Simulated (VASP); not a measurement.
# CoO (Fm-3m) in VASP: a series of runs

The runs below take CoO through single point, with PBE.

Program: VASP 6.6.1. These are calculated values, not measurements. Logs are shortened: lines on timing, memory, paths and dates and some standing lists are left out, and cuts for length are marked.

### Step 1. The cell of the first run

It takes space group Fm-3m (No. 225, cubic). Conventional cell: a = 4.267 Å, b = 4.267 Å, c = 4.267 Å, α = 90.00°, β = 90.00°, γ = 90.00°. Within 2.8 Å of Co (site symmetry m-3m) lie 6 O at 2.13 Å. Within 2.8 Å of O (site symmetry m-3m) lie 6 Co at 2.13 Å.

### Step 2. Single point, PBE, collinear spin, ferromagnetic start

INCAR reads:

```
ALGO     = Normal         # electronic algorithm
EDIFF    = 1E-6           # SCF threshold, eV
ENCUT    = 600            # plane-wave cutoff, eV
GGA      = PE             # functional
GGA_COMPAT= False        
ISIF     = 2              # what is computed and relaxed
ISMEAR   = -1             # smearing method
ISPIN    = 2              # spin polarisation
ISYM     = 0            
LASPH    = True           # aspherical terms in the spheres
LCHARG   = False          # write CHGCAR
LMAXMIX  = 4              # l up to which the mixer works
LORBIT   = 11             # projections on sites
LREAL    = False          # projectors in reciprocal space
LWAVE    = False          # write WAVECAR
MAGMOM   = 3 3 0 0        # initial moments
NBANDS   = 27             # bands
NELM     = 200            # most SCF steps
PREC     = Accurate       # precision mode
SIGMA    = 0.05           # smearing width, eV
```

KPOINTS reads:

```
k-points
0
Gamma
  5 7 8
```

POSCAR reads:

```
CoO
1.0
   -2.1333500000     -2.1333500000     -4.2667000000
    2.1333500000     -2.1333500000      0.0000000000
   -2.1333500000     -2.1333500000      0.0000000000
Co O
2 2
Direct
    0.0000000000      0.0000000000      0.0000000000
    0.5000000000      0.5000000000      0.0000000000
    0.0000000000      0.5000000000      0.5000000000
    0.5000000000      0.0000000000      0.5000000000
```

Potentials or basis: VASP PAW PBE potentials, release 64 (Co, O).

The run is started by

```
> cat potpaw_PBE.64/Co/POTCAR potpaw_PBE.64/O/POTCAR > POTCAR
> mpirun -np 1 vasp_std > vasp.out
```

OUTCAR:

```text
EDIFF = 1E-6
   ENCUT = 600
   GGA = PE
   ISIF = 2
   ISMEAR = -1
   ISPIN = 2
   ISYM = 0
   LASPH = True
   LORBIT = 11
   LREAL = False
   NELM = 200
   PREC = Accurate

 ion  position               nearest neighbor table
   1  0.000  0.000  0.000-   3 2.13   3 2.13   4 2.13   3 2.13   3 2.13   4 2.13   2 3.02   2 3.02
                             2 3.02   2 3.02   2 3.02   2 3.02   2 3.02   2 3.02
   2  0.500  0.500  0.000-   4 2.13   3 2.13   4 2.13   4 2.13   4 2.13   3 2.13   1 3.02   1 3.02
                             1 3.02   1 3.02   1 3.02   1 3.02   1 3.02   1 3.02
   3  0.000  0.500  0.500-   1 2.13   1 2.13   2 2.13   1 2.13   1 2.13   2 2.13
   4  0.500  0.000  0.500-   2 2.13   1 2.13   2 2.13   2 2.13   2 2.13   1 2.13

IMPORTANT INFORMATION: All symmetrisations will be switched off!
NOSYMM: (Re-)initialisation of all symmetry stuff for point group C_1.

----------------------------------------------------------------------------------------

                                     Primitive cell

  volume of cell :      38.8371

  direct lattice vectors                    reciprocal lattice vectors
    -2.133350000 -2.133350000 -4.266700000     0.000000000  0.000000000 -0.234373169
     2.133350000 -2.133350000  0.000000000     0.234373169 -0.234373169  0.000000000
    -2.133350000 -2.133350000  0.000000000    -0.234373169 -0.234373169  0.234373169

  length of vectors
     5.225618943  3.017012503  3.017012503     0.234373169  0.331453714  0.405946237

  position of ions in fractional coordinates (direct lattice)
     0.000000000  0.000000000  0.000000000
     0.500000000  0.500000000  0.000000000
     0.000000000  0.500000000  0.500000000
     0.500000000  0.000000000  0.500000000

  ion indices of the primitive-cell ions
   primitive index   ion index
                 1           1
                 2           2
                 3           3
                 4           4

----------------------------------------------------------------------------------------

 KPOINTS: k-points

Automatic generation of k-mesh.
 Grid dimensions read from file:
 generate k-points for:    5    7    8

 Generating k-lattice:

  Cartesian coordinates                     Fractional coordinates (reciprocal lattice)
     0.000000000  0.000000000 -0.046874634     0.200000000  0.000000000  0.000000000
     0.033481881 -0.033481881  0.000000000     0.000000000  0.142857143  0.000000000
    -0.029296646 -0.029296646  0.029296646     0.000000000  0.000000000  0.125000000

  Length of vectors
     0.046874634  0.047350531  0.050743280

  Shift w.r.t. Gamma in fractional coordinates (k-lattice)
     0.000000000  0.000000000  0.000000000

 -----------------------------------------------------------------------------
|                                                                             |
|           W    W    AA    RRRRR   N    N  II  N    N   GGGG   !!!           |
|           W    W   A  A   R    R  NN   N  II  NN   N  G    G  !!!           |
|           W    W  A    A  R    R  N N  N  II  N N  N  G       !!!           |
|           W WW W  AAAAAA  RRRRR   N  N N  II  N  N N  G  GGG   !            |
|           WW  WW  A    A  R   R   N   NN  II  N   NN  G    G                |
|           W    W  A    A  R    R  N    N  II  N    N   GGGG   !!!           |
|                                                                             |
|     Your reciprocal lattice and k-lattice belong to different lattice       |
|     classes:                                                                |
|                                                                             |
|        The reciprocal lattice is simple tetragonal,                         |
|        whereas your k-lattice is simple monoclinic.                         |
|                                                                             |
|     Results are often still useful ...                                      |
|                                                                             |
 -----------------------------------------------------------------------------

 WARNING: IBZKPT: internal override: KBLOWUP is changed to .FALSE.
      ... skipping the blow-up phase ...

 Subroutine IBZKPT returns following result:
 ===========================================

 Found    141 irreducible k-points:

 Following reciprocal coordinates:
            Coordinates               Weight
  0.000000  0.000000  0.000000      1.000000
  0.200000  0.000000  0.000000      2.000000
  0.400000  0.000000  0.000000      2.000000
  0.000000  0.142857  0.000000      2.000000
  0.200000  0.142857  0.000000      2.000000
  0.400000  0.142857  0.000000      2.000000
[... 16 lines left out ...]
 -0.200000  0.000000  0.125000      2.000000
 -0.000000  0.142857  0.125000      2.000000
 [... further k-points ...]
   k-points           NKPTS =    141   k-points in BZ     NKDIM =    141   number of bands    NBANDS=     27
   number of dos      NEDOS =    301   number of ions     NIONS =      4
   total plane-waves  NPLWV =  24192
   dimension x,y,z NGX =    42 NGY =   24 NGZ =   24
   dimension x,y,z NGXF=    84 NGYF=   48 NGZF=   48
   ions per type =               2   2
   NGX,Y,Z   is equivalent  to a cutoff of  13.36, 13.22, 13.22 a.u.
   NGXF,Y,Z  is equivalent  to a cutoff of  26.72, 26.45, 26.45 a.u.
 SYSTEM =  unknown system
   PREC   = accura    normal or accurate (medium, high low for compatibility)
   ISTART =      0    job   : 0-new  1-cont  2-samecut
   ICHARG =      2    charge: 1-file 2-atom 10-const
   ISPIN  =      2    spin polarized calculation?
   LNONCOLLINEAR =      F non collinear calculations
   LSORBIT =      F    spin-orbit coupling
   LASPH  =      T    aspherical Exc in radial PAW
   ENCUT  =  600.0 eV  44.10 Ry    6.64 a.u.  10.44  6.03  6.03*2*pi/ulx,y,z
   NELM   =    200;   NELMIN=  2; NELMDL= -5     # of ELM steps
   EDIFF  = 0.1E-05   stopping-criterion for ELM
   LREAL  =      F    real-space projection
   EDIFFG = 0.1E-04   stopping-criterion for IOM
   NSW    =      0    number of steps for IOM
   IBRION =     -1    ionic relax: 0-MD 1-quasi-New 2-CG
   NFREE  =      0    steps in history (QN), initial steepest desc. (CG)
   ISIF   =      2    stress and relaxation
   ISYM   =      0    0-nonsym 1-usesym 2-fastsym
   POTIM  = 0.5000    time-step for ionic-motion
   TEBEG  =    0.0;   TEEND  =   0.0 temperature during run
   PSTRESS=    0.0 pullay stress
   NELECT =      30.0000    total number of electrons
   NUPDOWN=      -1.0000    fix difference up-down
   EMIN   =  10.00;   EMAX   =-10.00  energy-range for DOS
   EFERMI =   0.00;   METHOD = LEGACY
   ISMEAR =    -1;   SIGMA  =   0.05  broadening in eV -4-tet -1-fermi 0-gaus
   EFERMI_NEDOS =   21; number of points for ismear=-14 and -15
   IALGO  =     38    algorithm
   IMIX   =      4    mixing-type and parameters
     AMIX     =   0.40;   BMIX     =  1.00
     AMIX_MAG =   1.60;   BMIX_MAG =  1.00
  volume/ion in A,a.u.               =       9.71        65.52
  Fermi-wavevector in a.u.,A,eV,Ry     =   1.502103  2.838564 30.699021  2.256314
  Thomas-Fermi vector in A             =   2.613387
   LORBIT       =     11    0 simple, 1 ext, 2 COOP (PROOUT), +10 PAW based schemes
   GGA     = PE    functional components
   LHFCALC =     F    Hartree Fock is set to
   AEXX    =    0.0000 exact exchange contribution
   IVDW    =     0    specifies the selected vdW correction
   LEPSILON=     F    determine dielectric tensor
   LRPA    =     F    only Hartree local field effects (RPA)
 spin polarized calculation
  energy-cutoff  :      600.00
  volume of cell :       38.84
 maximum number of plane-waves:      1316
 NGX is ok and might be reduce to    42

 number of electron      30.0000002 magnetization       5.8092254

 Free energy of the ion-electron system (eV)
  ---------------------------------------------------
  ext. energy  EPLUGINS =         0.00000000
  ---------------------------------------------------
  free energy    TOTEN  =       -26.12653893 eV

  energy without entropy =      -26.05474026  energy(sigma->0) =      -26.09063960

 E-fermi :   7.8318     XC(G=0): -12.3802

 val. band max:        7.8306503096   @ k =   0.2000   0.4286   0.5000
 cond. band min:       7.8318710046   @ k =   0.2000   0.4286   0.5000
 fundamental gap:      0.0012206951
 Fermi energy:         7.8318352786

 spin component 1

 k-point     1 :       0.0000    0.0000    0.0000
  band No.  band energies     occupation
      1     -12.3074      1.00000
      2     -11.0743      1.00000
      3       1.0956      1.00000
      4       3.5405      1.00000
      5       3.5407      1.00000
      6       3.9395      1.00000
[... 19 lines left out ...]
     26      25.9387      0.00000
     27      25.9401      0.00000
[... 661 lines left out ...]
 k-point    24 :      -0.0000    0.1429    0.1250
  band No.  band energies     occupation
      1     -12.0262      1.00000
      2     -11.0443      1.00000
      3       1.1426      1.00000
      4       2.4035      1.00000
      5       2.4770      1.00000
      6       2.5511      1.00000
[... 19 lines left out ...]
     26      25.1787      0.00000
     27      25.5188      0.00000

 [... further k-points ...]

 spin component 2

 k-point     1 :       0.0000    0.0000    0.0000
  band No.  band energies     occupation
      1     -11.8080      1.00000
      2     -10.4958      1.00000
      3       1.5038      1.00000
      4       4.0544      1.00000
      5       4.0558      1.00000
      6       5.2971      1.00000
[... 19 lines left out ...]
     26      26.4234      0.00000
     27      26.4246      0.00000
[... 661 lines left out ...]
 k-point    24 :      -0.0000    0.1429    0.1250
  band No.  band energies     occupation
      1     -11.5184      1.00000
      2     -10.4732      1.00000
      3       1.6485      1.00000
      4       3.1905      1.00000
      5       3.4046      1.00000
      6       3.4360      1.00000
[... 19 lines left out ...]
     26      25.7702      0.00000
     27      26.0833      0.00000

 [... further k-points ...]
[... 5 lines left out ...]
  --------------------------------------------------------------------------------------
  -------------------------------------------------------------------------------------
  Total       -0.7372386     -0.7368906     -0.6557127     -0.0028611     -0.0005507     -0.0005350
  in kB      -30.4139137    -30.3995582    -27.0506588     -0.1180299     -0.0227170     -0.0220700
  external PRESSURE =     -29.2880435 kB  Pullay stress =       0.0000000 kB

 VOLUME and BASIS-vectors are now :
 -----------------------------------------------------------------------------
  energy-cutoff  :      600.00
  volume of cell :       38.84
      direct lattice vectors                 reciprocal lattice vectors
    -2.133350000 -2.133350000 -4.266700000     0.000000000  0.000000000 -0.234373169
     2.133350000 -2.133350000  0.000000000     0.234373169 -0.234373169  0.000000000
    -2.133350000 -2.133350000  0.000000000    -0.234373169 -0.234373169  0.234373169

 POSITION                                       TOTAL-FORCE (eV/Angst)
 -----------------------------------------------------------------------------------
      0.00000      0.00000      0.00000        -0.000001     -0.000001     -0.000000
      0.00000     -2.13335     -2.13335         0.000002      0.000000      0.000000
      0.00000     -2.13335      0.00000        -0.000001     -0.000000      0.000001
     -2.13335     -2.13335     -2.13335        -0.000000      0.000001     -0.000001
 -----------------------------------------------------------------------------------
    total drift:                                0.000001     -0.000002      0.000001

  FREE ENERGIE OF THE ION-ELECTRON SYSTEM (eV)
  ---------------------------------------------------
  free  energy   TOTEN  =       -26.1265389315 eV

  energy  without entropy=      -26.0547402638  energy(sigma->0) =      -26.09063960

 total charge

# of ion       s       p       d       tot
------------------------------------------
    1        0.292   0.353   7.140   7.784
    2        0.292   0.353   7.140   7.785
    3        1.553   3.423   0.000   4.975
    4        1.553   3.423   0.000   4.975
--------------------------------------------------
tot          3.690   7.550  14.280  25.520

 magnetization (x)

# of ion       s       p       d       tot
------------------------------------------
    1        0.020   0.018   2.520   2.557
    2        0.020   0.018   2.519   2.557
    3        0.028   0.268   0.000   0.296
    4        0.028   0.268   0.000   0.296
--------------------------------------------------
tot          0.098   0.571   5.038   5.707
```

Run time: 11 min. Hardware: 1 thread of Intel Xeon 8259CL, shared host; peak memory 0.37 GiB.

What came out:

| Property | Result |
| --- | --- |
| Free energy | -26.1265 eV |
| Pressure | -2.9 GPa |
| Net moment | 5.81 μB per cell |
| Site moments | Co +2.56; O +0.30 μB |
| Valence electrons inside the program's atomic spheres | Co 7.78, 7.79; O 4.97 |

Caveat: semilocal functionals often make such compounds metallic where correlation or magnetic order opens a gap, which also shifts bond lengths. With open d or f shells a metallic result of PBE can be an artefact of self-interaction; +U or a hybrid may open a gap.

### Step 3. Single point, PBE, collinear spin, ferromagnetic start

INCAR reads:

```
SYSTEM = CoO
  ALGO = Normal
  EDIFF = 1E-6
  ENCUT = 600
  GGA = PE
  GGA_COMPAT = .False.
  ISIF = 2
  ISMEAR = -1
  ISPIN = 2
  ISYM = 0
  LASPH = .True.
  LCHARG = .False.
  LMAXMIX = 4
  LORBIT = 11
  LREAL = .False.
  LWAVE = .False.
  MAGMOM = 4.2 4.2 0 0
  NBANDS = 27
  NELM = 200
  PREC = Accurate
  SIGMA = 0.05
```

KPOINTS reads:

```
k-points
0
Gamma
  5 7 8
  0 0 0
```

POSCAR is that of step 2.

Potentials or basis: VASP PAW PBE potentials, release 64 (Co, O).

The run is started by

```
> cat potpaw_PBE.64/Co/POTCAR potpaw_PBE.64/O/POTCAR > POTCAR
> mpirun -np 1 vasp_std > vasp.out
```

It took 12 min on 1 thread of Intel Xeon 8259CL, shared host; peak memory 0.38 GiB.

It converged, with:

```
Free energy                                           : -26.1265 eV
Pressure                                              : -3.2 GPa
Net moment                                            : 5.81 μB per cell
Site moments                                          : Co +2.56; O +0.30 μB
Valence electrons inside the program's atomic spheres : Co 7.79, 7.78; O 4.97
```

Stress tensor (GPa, compression positive):
```
-3.26 -0.01  0.00
-0.01 -3.26  0.00
 0.00  0.00 -2.96
```

Levels at points of the mesh, in eV from the Fermi level:
Spin up:
```
           k point  band 16  band 17  band 18  band 19  band 20  band 21
(0.00, 0.00, 0.00)    -2.42    -2.06    -2.06     0.98     5.84     9.80
(0.00, 0.00, 0.50)     0.10     0.10     0.10     5.07     5.07     9.30
```
Spin down:
| k point | band 10 | band 11 | band 12 | band 13 | band 14 | band 15 |
| --- | --- | --- | --- | --- | --- | --- |
| (0.00, 0.00, 0.00) | -1.09 | -1.08 | -1.08 | 0.07 | 0.08 | 0.12 |
| (0.00, 0.00, 0.50) | -0.12 | -0.12 | -0.12 | 0.18 | 0.18 | 2.69 |

Caveat: the cell stands under tension; semilocal functionals often make such compounds metallic where correlation or magnetic order opens a gap, which also shifts bond lengths.
